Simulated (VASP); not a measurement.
# AlCo (WC type) (P-6m2) in VASP: a series of runs, part 2 of 3

VASP 6.6.1. The steps go on from the part before.

## 3. Relaxation of cell and atoms, PBE, target pressure 50 GPa, at which the enthalpy is minimised

This run uses another cell than the first one, of 10.72 Å³/atom.

Input file INCAR:

```
ALGO = Normal
EDIFF = 1E-6
EDIFFG = -0.005
ENCUT = 600
GGA = PE
IBRION = 2
ISIF = 3
ISMEAR = -1
LASPH = True
LCHARG = False
LREAL = False
LWAVE = False
NELM = 100
NSW = 60
PREC = Accurate
PSTRESS = 500.0
SIGMA = 0.08
```

Input file KPOINTS:

```
k-points
0
Gamma
  15 15 13
```

Input file POSCAR:

```
AlCo
1.0
    2.9337602806      0.0000000000      0.0000000000
   -1.4668801403      2.5407109316      0.0000000000
    0.0000000000      0.0000000000      2.8750850750
Co Al
1 1
Direct
    0.0000000000      0.0000000000      0.0000000000
    0.3333333333      0.6666666667      0.5000000000
```

Potentials or basis: VASP PAW PBE potentials, release 64 (Co, Al).

Started as:

```console
cat potpaw_PBE.64/Co/POTCAR potpaw_PBE.64/Al/POTCAR > POTCAR
mpirun -np 1 vasp_std > vasp.out
```

OUTCAR:

```text
EDIFF = 1E-6
   EDIFFG = -0.005
   ENCUT = 600
   GGA = PE
   IBRION = 2
   ISIF = 3
   ISMEAR = -1
   LASPH = True
   LREAL = False
   NELM = 100
   NSW = 60
   PREC = Accurate
   PSTRESS = 500.0

 ion  position               nearest neighbor table
   1  0.000  0.000  0.000-   2 2.22   2 2.22   2 2.22   2 2.22   2 2.22   2 2.22
   2  0.333  0.667  0.500-   1 2.22   1 2.22   1 2.22   1 2.22   1 2.22   1 2.22

  LATTYP: Found a hexagonal cell.
 ALAT       =     2.9337602806
 C/A-ratio  =     0.9800000000

  Lattice vectors:

 A1 = (   2.9337602806,   0.0000000000,   0.0000000000)
 A2 = (  -1.4668801403,   2.5407109316,   0.0000000000)
 A3 = (   0.0000000000,   0.0000000000,   2.8750850750)

Analysis of symmetry for initial positions (statically):
=====================================================================
 Subroutine PRICEL returns:
 Original cell was already a primitive cell.

 Routine SETGRP: Setting up the symmetry group for a
 hexagonal supercell.

 Subroutine GETGRP returns: Found 12 space group operations
 (whereof 12 operations were pure point group operations)
 out of a pool of 24 trial point group operations.

The static configuration has the point symmetry D_3h.

Analysis of symmetry for dynamics (positions and initial velocities):
=====================================================================
 Subroutine PRICEL returns:
 Original cell was already a primitive cell.

 Routine SETGRP: Setting up the symmetry group for a
 hexagonal supercell.

 Subroutine GETGRP returns: Found 12 space group operations
 (whereof 12 operations were pure point group operations)
 out of a pool of 24 trial point group operations.

The dynamic configuration has the point symmetry D_3h.

 Subroutine INISYM returns: Found 12 space group operations
 (whereof 12 operations are pure point group operations),
 and found     1 'primitive' translations

----------------------------------------------------------------------------------------

                                     Primitive cell

  volume of cell :      21.4304

  direct lattice vectors                    reciprocal lattice vectors
     2.933760281  0.000000000  0.000000000     0.340859479  0.196795312  0.000000000
    -1.466880140  2.540710932  0.000000000     0.000000000  0.393590624  0.000000000
     0.000000000  0.000000000  2.875085075     0.000000000  0.000000000  0.347815795

  length of vectors
     2.933760281  2.933760281  2.875085075     0.393590624  0.393590624  0.347815795

  position of ions in fractional coordinates (direct lattice)
     0.000000000  0.000000000  0.000000000
     0.333333333  0.666666667  0.500000000

  ion indices of the primitive-cell ions
   primitive index   ion index
                 1           1
                 2           2

----------------------------------------------------------------------------------------

 KPOINTS: k-points

Automatic generation of k-mesh.
 Grid dimensions read from file:
 generate k-points for:   15   15   13
[... 58 lines left out ...]
   ISPIN  =      1    spin polarized calculation?
   LNONCOLLINEAR =      F non collinear calculations
   LSORBIT =      F    spin-orbit coupling
   LASPH  =      T    aspherical Exc in radial PAW
   ENCUT  =  600.0 eV  44.10 Ry    6.64 a.u.   5.86  5.86  5.74*2*pi/ulx,y,z
   NELM   =    100;   NELMIN=  2; NELMDL= -5     # of ELM steps
   EDIFF  = 0.1E-05   stopping-criterion for ELM
   LREAL  =      F    real-space projection
   EDIFFG = -.5E-02   stopping-criterion for IOM
   NSW    =     60    number of steps for IOM
   IBRION =      2    ionic relax: 0-MD 1-quasi-New 2-CG
   NFREE  =      1    steps in history (QN), initial steepest desc. (CG)
   ISIF   =      3    stress and relaxation
   ISYM   =      2    0-nonsym 1-usesym 2-fastsym
   POTIM  = 0.5000    time-step for ionic-motion
   TEBEG  =    0.0;   TEEND  =   0.0 temperature during run
   PSTRESS=  500.0 pullay stress
   NELECT =      12.0000    total number of electrons
   NUPDOWN=      -1.0000    fix difference up-down
   EMIN   =  10.00;   EMAX   =-10.00  energy-range for DOS
   EFERMI =   0.00;   METHOD = LEGACY
   ISMEAR =    -1;   SIGMA  =   0.08  broadening in eV -4-tet -1-fermi 0-gaus
   EFERMI_NEDOS =   21; number of points for ismear=-14 and -15
   IALGO  =     38    algorithm
   IMIX   =      4    mixing-type and parameters
     AMIX     =   0.40;   BMIX     =  1.00
     AMIX_MAG =   1.60;   BMIX_MAG =  1.00
  volume/ion in A,a.u.               =      10.72        72.31
  Fermi-wavevector in a.u.,A,eV,Ry     =   1.349351  2.549904 24.772796  1.820749
  Thomas-Fermi vector in A             =   2.476945
   LORBIT       =      0    0 simple, 1 ext, 2 COOP (PROOUT), +10 PAW based schemes
   GGA     = PE    functional components
   LHFCALC =     F    Hartree Fock is set to
   AEXX    =    0.0000 exact exchange contribution
   IVDW    =     0    specifies the selected vdW correction
   LEPSILON=     F    determine dielectric tensor
   LRPA    =     F    only Hartree local field effects (RPA)
 conjugate gradient relaxation of ions
 non-spin polarized calculation
  energy-cutoff  :      600.00
  volume of cell :       21.43
 maximum number of plane-waves:       728
 NGX is ok and might be reduce to    24
   NGX = 11   NGY = 11   NGZ = 11

--------------------------------------- Ionic step        1  -------------------------------------------

 number of electron      11.9999999 magnetization

 Free energy of the ion-electron system (eV)
  ---------------------------------------------------
  ext. energy  EPLUGINS =         0.00000000
  ---------------------------------------------------
  free energy    TOTEN  =       -10.45143867 eV

  energy without entropy =      -10.42338046  energy(sigma->0) =      -10.43740956

------------------------ aborting loop because EDIFF is reached ----------------------------------------

  FORCE on cell =-STRESS in cart. coord.  units (eV):
  Direction    XX          YY          ZZ          XY          YZ          ZX
  --------------------------------------------------------------------------------------
  -------------------------------------------------------------------------------------
  Total        4.7904354      4.7904354      8.0753011      0.0000000     -0.0000000      0.0000000
  in kB      358.1417823    358.1417823    603.7244000      0.0000000     -0.0000000      0.0000000
  external PRESSURE =     -59.9973452 kB  Pullay stress =     500.0000000 kB
[... 97 lines left out ...]
  energy  without entropy=       -9.8570734771  energy(sigma->0) =       -9.87154188

  enthalpy is  TOTEN    =        -4.0693586403 eV   P V=        5.8166516378

[... ionic steps 4 to 16 ...]

--------------------------------------- Ionic step       17  -------------------------------------------

 number of electron      11.9999994 magnetization

------------------------ aborting loop because EDIFF is reached ----------------------------------------
[... 71 lines left out ...]
--------------------------------------- Ionic step       19  -------------------------------------------

 number of electron      11.9999994 magnetization

 Free energy of the ion-electron system (eV)
  ---------------------------------------------------
  ext. energy  EPLUGINS =         0.00000000
  ---------------------------------------------------
  free energy    TOTEN  =       -10.86043452 eV

  energy without entropy =      -10.82779071  energy(sigma->0) =      -10.84411261

 E-fermi :  12.5950     XC(G=0): -13.0169

 val. band max:       12.5853660942   @ k =   0.1333   0.1333   0.2308
 cond. band min:      12.6001882317   @ k =   0.2000   0.0667   0.2308
 fundamental gap:      0.0148221375
 Fermi energy:        12.5950370553

 k-point     1 :       0.0000    0.0000    0.0000
  band No.  band energies     occupation
      1       0.4111      2.00000
      2       8.3490      2.00000
      3      10.8162      2.00000
      4      10.8162      2.00000
      5      10.9769      2.00000
      6      11.9169      1.99958
      7      11.9169      1.99958
      8      16.9363      0.00000
      9      27.4472      0.00000
     10      27.4472      0.00000
[... 287 lines left out ...]
 k-point    24 :       0.4000    0.2000    0.0000
  band No.  band energies     occupation
      1       7.2023      2.00000
      2       8.4580      2.00000
      3       9.2440      2.00000
      4       9.3302      2.00000
      5      10.6606      2.00000
      6      12.8537      0.07586
      7      14.4332      0.00000
      8      16.6979      0.00000
      9      19.4297      0.00000
     10      22.2865      0.00000

 [... further k-points ...]

------------------------ aborting loop because EDIFF is reached ----------------------------------------

  FORCE on cell =-STRESS in cart. coord.  units (eV):
  Direction    XX          YY          ZZ          XY          YZ          ZX
  --------------------------------------------------------------------------------------
  -------------------------------------------------------------------------------------
  Total        6.2254651      6.2254651      6.2151414      0.0000000      0.0000000      0.0000000
  in kB      500.6374475    500.6374474    499.8072422      0.0000000      0.0000000      0.0000000
  external PRESSURE =       0.3607124 kB  Pullay stress =     500.0000000 kB
[... 21 lines left out ...]
  energy  without entropy=      -10.8277907058  energy(sigma->0) =      -10.84411261

  enthalpy is  TOTEN    =        -4.6428961237 eV   P V=        6.2175383947

 reached required accuracy - stopping structural energy minimisation
```

OSZICAR:

```text
N       E                     dE             d eps       ncg     rms          rms(c)
DAV:   1     0.440274466412E+02    0.44027E+02   -0.60863E+03  3780   0.145E+03
DAV:   2    -0.100308784202E+02   -0.54058E+02   -0.51292E+02  3792   0.207E+02
DAV:   3    -0.115678015783E+02   -0.15369E+01   -0.15240E+01  4522   0.458E+01
[... 163 lines left out ...]
       N       E                     dE             d eps       ncg     rms          rms(c)
DAV:   1    -0.108604405709E+02   -0.11155E-02   -0.89428E-05  4178   0.169E-01    0.210E-02
DAV:   2    -0.108604464852E+02   -0.59143E-05   -0.20305E-04  4252   0.219E-01    0.255E-02
DAV:   3    -0.108604348412E+02    0.11644E-04   -0.84285E-05  4234   0.143E-01    0.366E-03
DAV:   4    -0.108604345185E+02    0.32271E-06   -0.43729E-07  1892   0.774E-03
  19 F= -.46428961E+01 E0= -.46265742E+01  d E =-.931377E-05
```

Wall time 6.4 min (1 thread of AMD EPYC 9R14 (Zen 4), shared host); peak memory 0.17 GiB.

What came out:

| Quantity | Value |
| --- | --- |
| Free energy | -10.8604 eV |
| Relaxed volume | 9.96 Å³/atom |
| Relaxed cell | a = 2.526 Å, b = 2.526 Å, c = 3.605 Å, α = 90.00°, β = 90.00°, γ = 120.00° |
| Space group after relaxing (to 0.1 Å) | P-6m2 (No. 187) |
| Energy change on relaxing (the run minimises the enthalpy) | -204.5 meV/atom |
| Ionic steps | 19 |
| Pressure after relaxing | 50.0 GPa |
| Band gap on the k mesh | zero (bands 6 and 7 overlap by 2.02 eV) |

Stress tensor (GPa, compression positive):
```
50.06  0.00  0.00
 0.00 50.06  0.00
 0.00  0.00 49.98
```

The path:
```csv
step,energy change (eV),largest force (eV/Å),pressure (GPa),volume (Å³)
1,0.0000,0.0000,44.00,21.43
2,0.1944,0.0000,59.94,20.17
3,0.5654,0.0000,87.00,18.64
4,0.5469,0.0000,87.38,18.59
5,0.5051,0.0000,89.17,18.43
6,0.5013,0.0000,94.87,18.07
7,1.0389,0.0000,118.80,17.18
8,0.5519,0.0000,99.04,17.87
9,0.3252,0.0000,88.51,18.23
10,-0.2056,0.0000,61.28,19.34
11,-0.3506,0.0000,52.89,19.75
12,-0.3635,0.0000,52.04,19.79
13,-0.3700,0.0000,51.80,19.81
14,-0.3881,0.0000,51.04,19.86
15,-0.4192,0.0000,49.60,19.96
16,-0.4058,0.0000,50.21,19.91
17,-0.4050,0.0000,50.25,19.91
18,-0.4079,0.0000,50.09,19.92
19,-0.4090,0.0000,50.04,19.92
```

Final structure:
```yaml
crystal:
  lattice:
    - [2.52625, 0.00000, 0.00000]
    - [-1.26312, 2.18780, 0.00000]
    - [0.00000, 0.00000, 3.60476]
  atoms:
    - { symbol: Co, position: [0.00000, 0.00000, 0.00000] }
    - { symbol: Al, position: [0.33333, 0.66667, 0.50000] }
```

Caveat: the cell is relaxed towards a set pressure, so the run minimises the enthalpy, not the energy; a cell axis changed by over 15 % at a fixed basis, so the end point is rough; the run has no spin polarisation.

(Part 2 of 3 ends here.)
